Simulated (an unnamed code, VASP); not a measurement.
# One calculation of GaAs, two programs

```
Ga As
1.0
    -0.01488    2.81630    2.84155
     2.81630   -0.01488    2.84155
     2.80142    2.80142    0.00000
Ga As
1 1
Direct
  0.99925 0.99925 0.00075
  0.25075 0.25075 0.24925
```

Change from the starting cell: strained cell.

Alike in both runs: functional PBEsol; k mesh 10 × 10 × 10; occupations gaussian, width 0.02 eV; no spin polarisation.

The unnamed code relaxed the structure, and its values are those at the end. VASP's run is a single point on that final structure, the one shown.

```csv
,VASP,unnamed code
version,VASP 6.6.1,unnamed code
potentials or method,"VASP PAW PBE potentials, release 64 (Ga_d, As)","scalar-relativistic, plane waves, PAW"
plane-wave cutoff (eV),500,600
valence electrons in the cell,18,28
```

The unnamed code gave:

```
gap on the k mesh at the Fermi level (eV) : 0.40
least direct gap on the mesh (eV)         : 0.40
pressure (GPa)                            : 0.4
```

Estimate VASP's values.

gap on the k mesh at the Fermi level (eV): 0.41; least direct gap on the mesh (eV): 0.41; pressure (GPa): 0.5.

VASP's potentials were made for PBE, not for PBEsol, and the unnamed code warns of the same on its side. With one functional, cell and mesh, what is left measures potentials, basis and numerics. VASP's potentials hold 18 valence electrons a cell and the unnamed code's 28, so a difference there can come from the potentials and not from the codes. The unnamed code's warnings: stress scf threshold loose.

How long it took:

- unnamed code: 13 s of wall time on 3 threads of an Intel Xeon at 2.3 GHz, started by `dft run input.yaml --threads 3 --pin off --max-ram 6144MiB --backend cpu --events-out ev --progress --plain --runs-dir out`.

Each run was timed once on a host shared with other jobs, which can slow it. The unnamed code's time covers its whole relaxation, of 2 steps. The unnamed code was a development build.
